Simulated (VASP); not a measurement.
# WAu in VASP: notebook

The runs below take WAu through single point, with PBE, B3LYP.

Everything below comes from runs of VASP 6.6.1. Logs are shortened: lines on timing, memory, paths and dates and some standing lists are left out, and cuts for length are marked.

## (1) The cell of the first run

Symmetry: I-4m2, No. 119, tetragonal system. The conventional cell has a = 4.073 Å, b = 4.073 Å, c = 5.818 Å, α = 90.00°, β = 90.00°, γ = 90.00°. W (site symmetry -4m2) has 4 Au at 2.50 Å within 3.3 Å. Within 3.3 Å of Au (site symmetry -4m2) lie 4 W at 2.50 Å.

## (2) Single point, PBE

The input, INCAR:

```
SYSTEM = WAu
ALGO = Normal ; EDIFF = 1E-6
ENCUT = 500 ; GGA = PE
GGA_COMPAT = .False. ; ISIF = 2
ISMEAR = -1 ; LASPH = .True.
LCHARG = .False. ; LREAL = .False.
LWAVE = .False. ; NBANDS = 20
NELM = 120 ; PREC = Accurate
SIGMA = 0.05
```

The input, KPOINTS:

```
k-points
0
Gamma
  7 7 7
  0 0 0
```

The input, POSCAR:

```
WAu
1.0
    0.0000000000      2.8801179000      2.9092100000
    2.8801179000      0.0000000000      2.9092100000
    2.8801179000      2.8801179000      0.0000000000
W Au
1 1
Direct
    0.0000000000      0.0000000000      0.0000000000
    0.7500000000      0.7500000000      0.7500000000
```

Potentials or basis: VASP PAW PBE potentials, release 64 (W_sv, Au).

Started as:

```bash
$ cat potpaw_PBE.64/W_sv/POTCAR potpaw_PBE.64/Au/POTCAR > POTCAR
$ mpirun -np 1 vasp_std > vasp.out
```

OUTCAR:

```text
SYSTEM = WAu
   EDIFF = 1E-6
   ENCUT = 500
   GGA = PE
   ISIF = 2
   ISMEAR = -1
   LASPH = .True.
   LREAL = .False.
   NELM = 120
   PREC = Accurate

 ion  position               nearest neighbor table
   1  0.000  0.000  0.000-   2 2.50   2 2.50   2 2.50   2 2.50
   2  0.750  0.750  0.750-   1 2.50   1 2.50   1 2.50   1 2.50

  LATTYP: Found a body centered tetragonal cell.
 ALAT       =     4.0731017954
 C/A-ratio  =     1.4284985479

  Lattice vectors:

 A1 = (  -2.8801179000,   0.0000000000,   2.9092100000)
 A2 = (   2.8801179000,   0.0000000000,   2.9092100000)
 A3 = (   0.0000000000,   2.8801179000,  -2.9092100000)

Analysis of symmetry for initial positions (statically):
=====================================================================
 Subroutine PRICEL returns:
 Original cell was already a primitive cell.

 Routine SETGRP: Setting up the symmetry group for a
 body centered tetragonal supercell.

 Subroutine GETGRP returns: Found  8 space group operations
 (whereof  8 operations were pure point group operations)
 out of a pool of 16 trial point group operations.

The static configuration has the point symmetry D_2d.

Analysis of symmetry for dynamics (positions and initial velocities):
=====================================================================
 Subroutine PRICEL returns:
 Original cell was already a primitive cell.

 Routine SETGRP: Setting up the symmetry group for a
 body centered tetragonal supercell.

 Subroutine GETGRP returns: Found  8 space group operations
 (whereof  8 operations were pure point group operations)
 out of a pool of 16 trial point group operations.

The dynamic configuration has the point symmetry D_2d.

 Subroutine INISYM returns: Found  8 space group operations
 (whereof  8 operations are pure point group operations),
 and found     1 'primitive' translations

----------------------------------------------------------------------------------------

                                     Primitive cell

  volume of cell :      48.2643

  direct lattice vectors                    reciprocal lattice vectors
     0.000000000  2.880117900  2.909210000    -0.173604004  0.173604004  0.171867964
     2.880117900  0.000000000  2.909210000     0.173604004 -0.173604004  0.171867964
     2.880117900  2.880117900  0.000000000     0.173604004  0.173604004 -0.171867964

  length of vectors
     4.093724703  4.093724703  4.073101795     0.299692005  0.299692005  0.299692005

  position of ions in fractional coordinates (direct lattice)
     0.000000000  0.000000000  0.000000000
     0.750000000  0.750000000  0.750000000

  ion indices of the primitive-cell ions
   primitive index   ion index
                 1           1
                 2           2

----------------------------------------------------------------------------------------

 KPOINTS: k-points

Automatic generation of k-mesh.
 Grid dimensions read from file:
 generate k-points for:    7    7    7

 Generating k-lattice:

  Cartesian coordinates                     Fractional coordinates (reciprocal lattice)
    -0.024800572  0.024800572  0.024552566     0.142857143  0.000000000  0.000000000
     0.024800572 -0.024800572  0.024552566     0.000000000  0.142857143  0.000000000
     0.024800572  0.024800572 -0.024552566     0.000000000  0.000000000  0.142857143

  Length of vectors
     0.042813144  0.042813144  0.042813144

  Shift w.r.t. Gamma in fractional coordinates (k-lattice)
     0.000000000  0.000000000  0.000000000

 Subroutine IBZKPT returns following result:
 ===========================================

 Found     40 irreducible k-points:

 Following reciprocal coordinates:
            Coordinates               Weight
  0.000000  0.000000  0.000000      1.000000
  0.142857  0.000000  0.000000      8.000000
  0.285714  0.000000  0.000000      8.000000
  0.428571  0.000000  0.000000      8.000000
  0.142857  0.142857  0.000000      2.000000
  0.285714  0.142857  0.000000      8.000000
[... 16 lines left out ...]
  0.428571  0.285714  0.142857      8.000000
 -0.428571  0.285714  0.142857     16.000000
 [... further k-points ...]
   k-points           NKPTS =     40   k-points in BZ     NKDIM =     40   number of bands    NBANDS=     20
   number of dos      NEDOS =    301   number of ions     NIONS =      2
   total plane-waves  NPLWV =  27000
   dimension x,y,z NGX =    30 NGY =   30 NGZ =   30
   dimension x,y,z NGXF=    60 NGYF=   60 NGZF=   60
   ions per type =               1   1
   NGX,Y,Z   is equivalent  to a cutoff of  12.18, 12.18, 12.24 a.u.
   NGXF,Y,Z  is equivalent  to a cutoff of  24.37, 24.37, 24.49 a.u.
 SYSTEM =  WAu
   PREC   = accura    normal or accurate (medium, high low for compatibility)
   ISTART =      0    job   : 0-new  1-cont  2-samecut
   ICHARG =      2    charge: 1-file 2-atom 10-const
   ISPIN  =      1    spin polarized calculation?
   LNONCOLLINEAR =      F non collinear calculations
   LSORBIT =      F    spin-orbit coupling
   LASPH  =      T    aspherical Exc in radial PAW
   ENCUT  =  500.0 eV  36.75 Ry    6.06 a.u.   7.46  7.46  7.43*2*pi/ulx,y,z
   NELM   =    120;   NELMIN=  2; NELMDL= -5     # of ELM steps
   EDIFF  = 0.1E-05   stopping-criterion for ELM
   LREAL  =      F    real-space projection
   EDIFFG = 0.1E-04   stopping-criterion for IOM
   NSW    =      0    number of steps for IOM
   IBRION =     -1    ionic relax: 0-MD 1-quasi-New 2-CG
   NFREE  =      0    steps in history (QN), initial steepest desc. (CG)
   ISIF   =      2    stress and relaxation
   ISYM   =      2    0-nonsym 1-usesym 2-fastsym
   POTIM  = 0.5000    time-step for ionic-motion
   TEBEG  =    0.0;   TEEND  =   0.0 temperature during run
   PSTRESS=    0.0 pullay stress
   NELECT =      25.0000    total number of electrons
   NUPDOWN=      -1.0000    fix difference up-down
   EMIN   =  10.00;   EMAX   =-10.00  energy-range for DOS
   EFERMI =   0.00;   METHOD = LEGACY
   ISMEAR =    -1;   SIGMA  =   0.05  broadening in eV -4-tet -1-fermi 0-gaus
   EFERMI_NEDOS =   21; number of points for ismear=-14 and -15
   IALGO  =     38    algorithm
   IMIX   =      4    mixing-type and parameters
     AMIX     =   0.40;   BMIX     =  1.00
     AMIX_MAG =   1.60;   BMIX_MAG =  1.00
  volume/ion in A,a.u.               =      24.13       162.85
  Fermi-wavevector in a.u.,A,eV,Ry     =   1.314759  2.484535 23.518928  1.728592
  Thomas-Fermi vector in A             =   2.444990
   LORBIT       =      0    0 simple, 1 ext, 2 COOP (PROOUT), +10 PAW based schemes
   GGA     = PE    functional components
   LHFCALC =     F    Hartree Fock is set to
   AEXX    =    0.0000 exact exchange contribution
   IVDW    =     0    specifies the selected vdW correction
   LEPSILON=     F    determine dielectric tensor
   LRPA    =     F    only Hartree local field effects (RPA)
 non-spin polarized calculation
  energy-cutoff  :      500.00
  volume of cell :       48.26
 maximum number of plane-waves:      1243
 NGX is ok and might be reduce to    30

 number of electron      25.0000001 magnetization

 Free energy of the ion-electron system (eV)
  ---------------------------------------------------
  ext. energy  EPLUGINS =         0.00000000
  ---------------------------------------------------
  free energy    TOTEN  =       -12.30559916 eV

  energy without entropy =      -12.28458313  energy(sigma->0) =      -12.29509115

 E-fermi :   5.8682     XC(G=0): -10.7552

 val. band max:        5.8175986521   @ k =  -0.4286   0.2857   0.0000
 cond. band min:       5.8721780055   @ k =  -0.4286   0.1429   0.2857
 fundamental gap:      0.0545793534
 Fermi energy:         5.8681632850

 k-point     1 :       0.0000    0.0000    0.0000
  band No.  band energies     occupation
      1     -68.4907      2.00000
      2     -32.6903      2.00000
      3     -32.6834      2.00000
      4     -32.6834      2.00000
      5      -1.7947      2.00000
      6      -0.0055      2.00000
[... 12 lines left out ...]
     19      17.0372      0.00000
     20      17.0372      0.00000

 k-point     2 :       0.1429    0.0000    0.0000
  band No.  band energies     occupation
      1     -68.4905      2.00000
      2     -32.6914      2.00000
      3     -32.6850      2.00000
      4     -32.6833      2.00000
      5      -1.4895      2.00000
      6      -0.1075      2.00000
[... 12 lines left out ...]
     19      16.3915      0.00000
     20      16.8697      0.00000

 k-point     3 :       0.2857    0.0000    0.0000
  band No.  band energies     occupation
      1     -68.4901      2.00000
      2     -32.6959      2.00000
      3     -32.6864      2.00000
      4     -32.6828      2.00000
      5      -0.7930      2.00000
      6      -0.1205      2.00000
[... 12 lines left out ...]
     19      14.9247      0.00000
     20      17.5962      0.00000

 k-point     4 :       0.4286    0.0000    0.0000
  band No.  band energies     occupation
      1     -68.4897      2.00000
      2     -32.7003      2.00000
      3     -32.6866      2.00000
      4     -32.6825      2.00000
      5      -0.4844      2.00000
      6      -0.0105      2.00000
[... 12 lines left out ...]
     19      14.4385      0.00000
     20      18.1031      0.00000

 k-point     5 :       0.1429    0.1429    0.0000
  band No.  band energies     occupation
      1     -68.4904      2.00000
      2     -32.6939      2.00000
      3     -32.6832      2.00000
      4     -32.6832      2.00000
      5      -1.3846      2.00000
      6      -0.2844      2.00000
[... 12 lines left out ...]
     19      15.5679      0.00000
     20      15.7213      0.00000

 k-point     6 :       0.2857    0.1429    0.0000
  band No.  band energies     occupation
      1     -68.4901      2.00000
      2     -32.6978      2.00000
      3     -32.6841      2.00000
      4     -32.6828      2.00000
      5      -0.7936      2.00000
      6      -0.3505      2.00000
[... 12 lines left out ...]
     19      15.0704      0.00000
     20      16.7972      0.00000

 k-point     7 :       0.4286    0.1429    0.0000
  band No.  band energies     occupation
      1     -68.4897      2.00000
      2     -32.7009      2.00000
      3     -32.6861      2.00000
      4     -32.6825      2.00000
      5      -0.4147      2.00000
      6      -0.3008      2.00000
[... 12 lines left out ...]
     19      14.9056      0.00000
     20      18.8913      0.00000
[... 277 lines left out ...]
 k-point    20 :      -0.4286   -0.0000    0.1429
  band No.  band energies     occupation
      1     -68.4896      2.00000
      2     -32.7000      2.00000
      3     -32.6874      2.00000
      4     -32.6836      2.00000
      5      -0.4078      2.00000
      6      -0.1392      2.00000
[... 12 lines left out ...]
     19      14.8819      0.00000
     20      18.6252      0.00000

 k-point    21 :      -0.2857   -0.0000    0.1429
  band No.  band energies     occupation
      1     -68.4898      2.00000
      2     -32.6980      2.00000
      3     -32.6862      2.00000
      4     -32.6839      2.00000
      5      -0.4700      2.00000
      6      -0.2363      2.00000
[... 12 lines left out ...]
     19      15.1530      0.00000
     20      17.5919      0.00000

 k-point    22 :      -0.1429   -0.0000    0.1429
  band No.  band energies     occupation
      1     -68.4902      2.00000
      2     -32.6943      2.00000
      3     -32.6851      2.00000
      4     -32.6836      2.00000
      5      -1.0347      2.00000
      6      -0.2550      2.00000
[... 12 lines left out ...]
     19      16.1880      0.00000
     20      16.2931      0.00000

 k-point    23 :       0.4286    0.2857    0.1429
  band No.  band energies     occupation
      1     -68.4898      2.00000
      2     -32.7009      2.00000
      3     -32.6847      2.00000
      4     -32.6831      2.00000
      5      -0.4690      2.00000
      6      -0.2540      2.00000
[... 12 lines left out ...]
     19      15.9541      0.00000
     20      16.9379      0.00000

 k-point    24 :      -0.4286    0.2857    0.1429
  band No.  band energies     occupation
      1     -68.4895      2.00000
      2     -32.7014      2.00000
      3     -32.6878      2.00000
      4     -32.6828      2.00000
      5      -0.3867      2.00000
      6      -0.2952      2.00000
[... 12 lines left out ...]
     19      16.0740      0.00000
     20      18.5346      0.00000

 [... further k-points ...]
[... 5 lines left out ...]
  --------------------------------------------------------------------------------------
  -------------------------------------------------------------------------------------
  Total        0.8271378      0.8271378      0.8323956      0.0000000      0.0000000      0.0000000
  in kB       27.4576178     27.4576178     27.6321561      0.0000000      0.0000000      0.0000000
  external PRESSURE =      27.5157972 kB  Pullay stress =       0.0000000 kB

 VOLUME and BASIS-vectors are now :
 -----------------------------------------------------------------------------
  energy-cutoff  :      500.00
  volume of cell :       48.26
      direct lattice vectors                 reciprocal lattice vectors
     0.000000000  2.880117900  2.909210000    -0.173604004  0.173604004  0.171867964
     2.880117900  0.000000000  2.909210000     0.173604004 -0.173604004  0.171867964
     2.880117900  2.880117900  0.000000000     0.173604004  0.173604004 -0.171867964

 POSITION                                       TOTAL-FORCE (eV/Angst)
 -----------------------------------------------------------------------------------
      0.00000      0.00000      0.00000        -0.000000     -0.000000      0.000000
      4.32018      4.32018      4.36381         0.000000      0.000000     -0.000000
 -----------------------------------------------------------------------------------
    total drift:                                0.000000      0.000000      0.000002

  FREE ENERGIE OF THE ION-ELECTRON SYSTEM (eV)
  ---------------------------------------------------
  free  energy   TOTEN  =       -12.3055991601 eV

  energy  without entropy=      -12.2845831306  energy(sigma->0) =      -12.29509115
```

It took 29 s on 1 thread of Intel Xeon 8481C, shared host; peak memory 0.19 GiB.

Results:

```
Free energy            : -12.3056 eV
Pressure               : 2.8 GPa
Band gap on the k mesh : zero (an odd number of electrons rules out a gap without spin polarisation)
```

Levels at points of the mesh, in eV from the Fermi level:
| k point | band 9 | band 10 | band 11 | band 12 | band 13 | band 14 | band 15 | band 16 | band 17 | band 18 |
| --- | --- | --- | --- | --- | --- | --- | --- | --- | --- | --- |
| (0.00, 0.00, 0.00) | -5.74 | -5.73 | -0.82 | -0.77 | -0.77 | 1.54 | 1.54 | 8.43 | 11.13 | 11.16 |

Caveat: spin-orbit coupling is left out, which moves the levels of the heavy elements.

[end of part 1 of 2]

The gap in the log of VASP goes by the Fermi energy; the results here count the filled bands.